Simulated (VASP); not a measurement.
ZnO, 4 atoms in the cell. The typed cell holds 4 atoms: a = 3.249 Å, b = 3.263 Å, c = 5.204 Å, α = 90.21°, β = 90.57°, γ = 120.43°.  This cell differs from its parent crystal: equal xy, yz and zx shear strains of -1 %.

* Program: VASP 6.6.1
* Task: electric field gradients
* Functional: LDA
* Potentials or basis: VASP PAW LDA potentials, release 64 (Zn, O)
* Cutoff: 520 eV
* k mesh: 11 × 11 × 6
* Occupations: fermi-dirac, width 0.02 eV
* Spin: no spin polarisation
* Dipole correction: no
* Further INCAR settings: ALGO = Normal; EDIFF = 1e-08; NBANDS = 26

Potentials or basis: VASP PAW LDA potentials, release 64 (Zn, O).

The run is started by

```sh
$ cat potpaw_LDA.64/Zn/POTCAR potpaw_LDA.64/O/POTCAR > POTCAR
$ mpirun -np 1 vasp_std > vasp.out
```

Hardware: 1 thread of AMD EPYC 7R13 (shared host).

How long does it take, and how much memory?

It took 8.9 min on 1 thread of AMD EPYC 7R13, with other jobs on the host, peak memory 0.44 GiB. Counts: scf iterations 17, k points 364.
